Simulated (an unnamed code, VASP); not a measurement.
One calculation of TaAs, two programs

```
Ta As
1.0
    -1.72181    1.72181    5.86794
     1.72181   -1.72181    5.86794
     1.72181    1.72181   -5.86794
Ta As
2 2
Direct
  0.49997 0.49997 0.00000
  0.24997 0.74997 0.50000
  0.08263 0.08263 0.00000
  0.83263 0.33263 0.50000
```

Alike in both runs: functional PBEsol-based global hybrid with a share of 0.25 of exact exchange; k mesh 6 × 6 × 6; occupations fermi-dirac, width 0.05 eV; no spin polarisation.

```csv
,VASP,unnamed code
version,VASP 6.6.1,unnamed code
potentials or method,"VASP PAW PBE potentials, release 64 (Ta_pv, As)",unnamed-code PAW
plane-wave cutoff (eV),450,420
valence electrons in the cell,32,56
task,single point,band structure
```

```csv
,VASP,unnamed code,unnamed code less VASP
pressure (GPa),-7.2,-6.4,+0.75
"traceless stress, the component that is largest in VASP (GPa)",0.44,0.40,-0.039
rms of the force components (eV/Å),0.016,0.016,+0.0001
```

VASP's potentials were made for PBE, not for PBEsol-based global hybrid. Atom by atom the forces differ by 0.000 eV/Å (rms over components). VASP's potentials hold 32 valence electrons a cell and the unnamed code's 56, so a difference there can come from the potentials and not from the codes.

The k mesh is coarse, so the values compare programs but aren't converged. Neither program's run includes spin-orbit coupling.

Time and hardware:

- unnamed code: 13 min of wall time on 2 threads of an Intel Xeon Platinum 8488C (Sapphire Rapids), started by `dft run input.yaml --threads 2 --pin off --max-ram 5632MiB --backend cpu --events-out ev --progress --plain --runs-dir out`.

Each time is that of a single run on a shared host, so it is rough. A time includes anything else that the run computed. The unnamed code was a development build.
